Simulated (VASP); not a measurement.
# MoS2 (P6_3/mmc) in VASP: a series of runs

Runs on MoS2. Level: PBEsol. Tasks: single point.

Everything below comes from runs of VASP 6.6.1. Logs are shortened: lines on timing, memory, paths and dates and some standing lists are left out, and cuts for length are marked.

### 1 The cell of the first run

It takes space group P6_3/mmc (No. 194, hexagonal). The conventional cell has a = 3.204 Å, b = 3.204 Å, c = 12.434 Å, α = 90.00°, β = 90.00°, γ = 120.00°. Mo (site symmetry -6m2) has 6 S at 2.41 Å and 6 Mo at 3.20 Å within 3.3 Å. S (site symmetry 3m) has 3 Mo at 2.41 Å and 7 S at 3.08 to 3.20 Å within 3.3 Å.

### 2 Single point, PBEsol (biaxial strain in the a-b plane: +2.0 %)

INCAR

```
PREC = Accurate
ENCUT = 520
EDIFF = 1E-7
ISMEAR = 0
SIGMA = 0.02
LREAL = False
LASPH = True
NELM = 100
ALGO = Normal
ISIF = 2
LWAVE = False
LCHARG = False
GGA = PS
NBANDS = 35
```

KPOINTS

```
regular mesh
0
Gamma
  12 12 2
```

POSCAR

```
MoS2
1.0
    3.2042161665      0.0000000000      0.0000000000
   -1.6021080832      2.7749325994      0.0000000000
    0.0000000000      0.0000000000     12.4340665343
Mo S
2 4
Direct
    0.6666666667      0.3333333333      0.2500000000
    0.3333333333      0.6666666667      0.7500000000
    0.6666666667      0.3333333333      0.6261196758
    0.3333333333      0.6666666667      0.3738803242
    0.6666666667      0.3333333333      0.8738803242
    0.3333333333      0.6666666667      0.1261196758
```

Potentials or basis: VASP PAW PBE potentials, release 64 (Mo_sv, S).

The run is started by

```bash
cat potpaw_PBE.64/Mo_sv/POTCAR potpaw_PBE.64/S/POTCAR > POTCAR
mpirun -np 1 vasp_std > vasp.out
```

OUTCAR:

```text
PREC = Accurate
   ENCUT = 520
   EDIFF = 1E-7
   ISMEAR = 0
   LREAL = False
   LASPH = True
   NELM = 100
   ISIF = 2
   GGA = PS

 ion  position               nearest neighbor table
   1  0.667  0.333  0.250-   4 2.41   6 2.41   4 2.41   6 2.41   4 2.41   6 2.41
   2  0.333  0.667  0.750-   3 2.41   5 2.41   3 2.41   5 2.41   3 2.41   5 2.41
   3  0.667  0.333  0.626-   2 2.41   2 2.41   2 2.41
   4  0.333  0.667  0.374-   1 2.41   1 2.41   1 2.41
   5  0.667  0.333  0.874-   2 2.41   2 2.41   2 2.41
   6  0.333  0.667  0.126-   1 2.41   1 2.41   1 2.41

  LATTYP: Found a hexagonal cell.
 ALAT       =     3.2042161665
 C/A-ratio  =     3.8805329878

  Lattice vectors:

 A1 = (   3.2042161665,   0.0000000000,   0.0000000000)
 A2 = (  -1.6021080832,   2.7749325994,   0.0000000000)
 A3 = (   0.0000000000,   0.0000000000,  12.4340665343)

Analysis of symmetry for initial positions (statically):
=====================================================================
 Subroutine PRICEL returns:
 Original cell was already a primitive cell.

 Routine SETGRP: Setting up the symmetry group for a
 hexagonal supercell.

 Subroutine GETGRP returns: Found 24 space group operations
 (whereof 12 operations were pure point group operations)
 out of a pool of 24 trial point group operations.

The static configuration has the point symmetry D_3d.
 The point group associated with its full space group is D_6h.

Analysis of symmetry for dynamics (positions and initial velocities):
=====================================================================
 Subroutine PRICEL returns:
 Original cell was already a primitive cell.

 Routine SETGRP: Setting up the symmetry group for a
 hexagonal supercell.

 Subroutine GETGRP returns: Found 24 space group operations
 (whereof 12 operations were pure point group operations)
 out of a pool of 24 trial point group operations.

The dynamic configuration has the point symmetry D_3d.
 The point group associated with its full space group is D_6h.

 Subroutine INISYM returns: Found 24 space group operations
 (whereof 12 operations are pure point group operations),
 and found     1 'primitive' translations

----------------------------------------------------------------------------------------

                                     Primitive cell

  volume of cell :     110.5573

  direct lattice vectors                    reciprocal lattice vectors
[... 97 lines left out ...]
   EDIFFG = 0.1E-05   stopping-criterion for IOM
   NSW    =      0    number of steps for IOM
   IBRION =     -1    ionic relax: 0-MD 1-quasi-New 2-CG
   NFREE  =      0    steps in history (QN), initial steepest desc. (CG)
   ISIF   =      2    stress and relaxation
   ISYM   =      2    0-nonsym 1-usesym 2-fastsym
   POTIM  = 0.5000    time-step for ionic-motion
   TEBEG  =    0.0;   TEEND  =   0.0 temperature during run
   PSTRESS=    0.0 pullay stress
   NELECT =      52.0000    total number of electrons
   NUPDOWN=      -1.0000    fix difference up-down
   EMIN   =  10.00;   EMAX   =-10.00  energy-range for DOS
   EFERMI =   0.00;   METHOD = LEGACY
   ISMEAR =     0;   SIGMA  =   0.02  broadening in eV -4-tet -1-fermi 0-gaus
   EFERMI_NEDOS =   21; number of points for ismear=-14 and -15
   IALGO  =     38    algorithm
   IMIX   =      4    mixing-type and parameters
     AMIX     =   0.40;   BMIX     =  1.00
     AMIX_MAG =   1.60;   BMIX_MAG =  1.00
  volume/ion in A,a.u.               =      18.43       124.35
  Fermi-wavevector in a.u.,A,eV,Ry     =   1.273152  2.405908 22.053889  1.620915
  Thomas-Fermi vector in A             =   2.405991
   LORBIT       =      0    0 simple, 1 ext, 2 COOP (PROOUT), +10 PAW based schemes
   GGA     = PS    functional components
   LHFCALC =     F    Hartree Fock is set to
   AEXX    =    0.0000 exact exchange contribution
   IVDW    =     0    specifies the selected vdW correction
   LEPSILON=     F    determine dielectric tensor
   LRPA    =     F    only Hartree local field effects (RPA)
 non-spin polarized calculation
 Gauss-broadening in eV      SIGMA  =   0.02
  energy-cutoff  :      520.00
  volume of cell :      110.56
 maximum number of plane-waves:      3024
 NGX is ok and might be reduce to    24

 number of electron      52.0000000 magnetization

 Free energy of the ion-electron system (eV)
  ---------------------------------------------------
  ext. energy  EPLUGINS =         0.00000000
  ---------------------------------------------------
  free energy    TOTEN  =       -46.83539508 eV

  energy without entropy =      -46.83539508  energy(sigma->0) =      -46.83539508

 E-fermi :   7.3013     XC(G=0): -10.7943

 val. band max:        7.0993475264   @ k =   0.0000   0.0000   0.0000
 cond. band min:       7.8907432504   @ k =   0.3333   0.3333   0.0000
 fundamental gap:      0.7913957240
 Fermi energy:         7.3013016107

 k-point     1 :       0.0000    0.0000    0.0000
  band No.  band energies     occupation
      1     -54.4162      2.00000
      2     -54.4162      2.00000
      3     -28.5832      2.00000
      4     -28.5831      2.00000
      5     -28.3984      2.00000
      6     -28.3984      2.00000
[... 901 lines left out ...]
     34      10.4603      0.00000
     35      13.6864      0.00000

 [... further k-points ...]

------------------------ aborting loop because EDIFF is reached ----------------------------------------

  FORCE on cell =-STRESS in cart. coord.  units (eV):
  Direction    XX          YY          ZZ          XY          YZ          ZX
  --------------------------------------------------------------------------------------
  -------------------------------------------------------------------------------------
  Total       -3.6617814     -3.6617814     -0.2547570     -0.0000000      0.0000000      0.0000000
  in kB      -53.0659041    -53.0659041     -3.6918939     -0.0000000      0.0000000      0.0000000
  external PRESSURE =     -36.6079007 kB  Pullay stress =       0.0000000 kB

 VOLUME and BASIS-vectors are now :
 -----------------------------------------------------------------------------
  energy-cutoff  :      520.00
  volume of cell :      110.56
      direct lattice vectors                 reciprocal lattice vectors
     3.204216167  0.000000000  0.000000000     0.312088807  0.180184557  0.000000000
    -1.602108083  2.774932599  0.000000000     0.000000000  0.360369113  0.000000000
     0.000000000  0.000000000 12.434066534     0.000000000  0.000000000  0.080424212

 POSITION                                       TOTAL-FORCE (eV/Angst)
 -----------------------------------------------------------------------------------
      1.60211      0.92498      3.10852         0.000000     -0.000000      0.000000
     -0.00000      1.84996      9.32555        -0.000000      0.000000      0.000000
      1.60211      0.92498      7.78521        -0.000000      0.000000      0.047882
     -0.00000      1.84996      4.64885         0.000000     -0.000000     -0.047882
      1.60211      0.92498     10.86589        -0.000000     -0.000000     -0.047882
     -0.00000      1.84996      1.56818         0.000000     -0.000000      0.047882
 -----------------------------------------------------------------------------------
    total drift:                               -0.000000      0.000000     -0.000000

  FREE ENERGIE OF THE ION-ELECTRON SYSTEM (eV)
  ---------------------------------------------------
  free  energy   TOTEN  =       -46.8353950795 eV

  energy  without entropy=      -46.8353950795  energy(sigma->0) =      -46.83539508
```

Wall time 74 s (1 thread of Intel Xeon Platinum 8488C (Sapphire Rapids), shared host); peak memory 0.28 GiB.

What came out:

```
Free energy            : -46.8354 eV
Pressure               : -3.7 GPa
Largest force          : 0.048 eV/Å
Band gap on the k mesh : 0.79 eV (least direct gap 1.53 eV)
```

Forces in eV/Å, atoms in the order of the input:
```
Mo   0.000  0.000  0.000
Mo   0.000  0.000  0.000
S    0.000  0.000  0.048
S    0.000  0.000 -0.048
S    0.000  0.000 -0.048
S    0.000  0.000  0.048
```

Stress tensor (GPa, compression positive):
```
-5.31  0.00  0.00
 0.00 -5.31  0.00
 0.00  0.00 -0.37
```

Caveat: the cell differs from its parent crystal (biaxial strain in the a-b plane: +2.0 %); the cell stands under tension; the PAW data sets were made with another functional, which shifts forces and pressure a little; this functional lacks dispersion, which binds layers or chains, so the pressure and a relaxed spacing across them are unreliable. A k mesh can miss the band edges.

### 3 Single point, PBEsol

This run uses another cell than the first one, of 18.49 Å³/atom.

INCAR

```
SYSTEM = MoS2
  PREC = Accurate
  ENCUT = 520
  EDIFF = 1E-6
  ISMEAR = 0
  SIGMA = 0.02
  LREAL = .False.
  LASPH = .True.
  NELM = 80
  ALGO = Normal
  ISIF = 2
  LWAVE = .False.
  LCHARG = .True.
  GGA = PS
  LELF = .True.
  LVHAR = .True.
  NBANDS = 35
```

KPOINTS

```
Automatic mesh
0
Gamma
  12 12 2
  0 0 0
```

POSCAR

```
MoS2
1.0
    3.2042161665      0.0000000000      0.0000000000
   -1.6021080832      2.7749325994      0.0000000000
    0.0000000000      0.0000000000     12.4763775979
Mo S
2 4
Direct
    0.6666666667      0.3333333333      0.2500000000
    0.3333333333      0.6666666667      0.7500000000
    0.6666666667      0.3333333333      0.6267342220
    0.3333333333      0.6666666667      0.3732657780
    0.6666666667      0.3333333333      0.8732657780
    0.3333333333      0.6666666667      0.1267342220
```

Potentials or basis: VASP PAW PBE potentials, release 64 (Mo_sv, S).

The run is started by

```bash
cat potpaw_PBE.64/Mo_sv/POTCAR potpaw_PBE.64/S/POTCAR > POTCAR
mpirun -np 1 vasp_std > vasp.out
```

It took 69 s on 1 thread of Intel Xeon Platinum 8488C (Sapphire Rapids), shared host; peak memory 0.28 GiB.

It converged, with:

* Free energy: -46.8358 eV
* Pressure: -3.5 GPa
* Band gap on the k mesh: 0.79 eV (least direct gap 1.52 eV)

Stress tensor (GPa, compression positive):
```
-5.17  0.00  0.00
 0.00 -5.17  0.00
 0.00  0.00 -0.04
```

Levels at points of the mesh, in eV from the valence-band top:
```csv
k point,band 23,band 24,band 25,band 26,band 27,band 28,band 29,band 30
"(0.00, 0.00, 0.00)",-2.34,-1.25,-1.03,0.00,1.97,1.97,1.99,1.99
"(0.50, 0.00, 0.00)",-1.90,-1.75,-1.46,-1.33,1.40,1.44,1.85,2.05
"(0.00, 0.00, 0.50)",-2.36,-2.36,-0.26,-0.26,1.98,1.98,1.98,1.98
"(0.50, 0.00, 0.50)",-1.82,-1.82,-1.39,-1.39,1.42,1.42,1.96,1.96
```

Caveat: the stress differs along the axes, from -5 to -0 GPa; the PAW data sets were made with another functional, which shifts forces and pressure a little; this functional lacks dispersion, which binds layers or chains, so the pressure and a relaxed spacing across them are unreliable.
